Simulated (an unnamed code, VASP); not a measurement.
# Two plane-wave programs on GaN

```
CELL_PARAMETERS angstrom
3.13535 0.00000 0.00000
-1.56768 2.71529 0.00000
0.00000 0.00000 5.02809
ATOMIC_POSITIONS crystal
Ga 0.33333 0.66667 0.99911
Ga 0.66667 0.33333 0.49911
N 0.33333 0.66667 0.37589
N 0.66667 0.33333 0.87589
```

Change from the starting cell: strain -0.015 along x and y, -0.030 along z, atoms carried along.

Alike in both runs: task single point; functional r2SCAN; k mesh 12 × 12 × 6; occupations gaussian, width 0.05 eV; no spin polarisation.

|  | VASP | unnamed code |
| --- | --- | --- |
| version | VASP 6.6.1 | unnamed code |
| potentials or method | VASP PAW PBE potentials, release 64 (Ga_d, N) | scalar-relativistic, plane waves, PAW |
| plane-wave cutoff (eV) | 520 | 500 |
| valence electrons in the cell | 36 | 36 |

VASP gave:

* gap on the k mesh at the Fermi level (eV): 2.79
* least direct gap on the mesh (eV): 2.79
* pressure (GPa): 15.0
* traceless stress, the component that is largest in VASP (GPa): 4.89
* rms of the force components (eV/Å): 0.129

Problem. Estimate the unnamed code's values.

Solution. gap on the k mesh at the Fermi level (eV): 2.80; least direct gap on the mesh (eV): 2.80; pressure (GPa): 13.7; traceless stress, the component that is largest in VASP (GPa): 4.90; rms of the force components (eV/Å): 0.128.

VASP's potentials were made for PBE, not for r2SCAN. Atom by atom the forces differ by 0.002 eV/Å (rms over components).

Time and hardware:

|  | VASP | unnamed code |
| --- | --- | --- |
| wall time | not given | 7.5 s |
| run on | 1 core | 2 threads |
| processor | AMD EPYC 9R45 (Zen 5) | virtual AMD Turin (Zen 5) |
| launch command | `mpirun -np 1 vasp_std > vasp.out` | `dft run input.yaml --threads 2 --pin off --max-ram 5120MiB --backend cpu --events-out ev --progress --plain --runs-dir out` |

Each run was timed once on a shared host, so it is rough. A time includes anything else that the run computed. The unnamed code was a development build. These times show the scale of the cost.
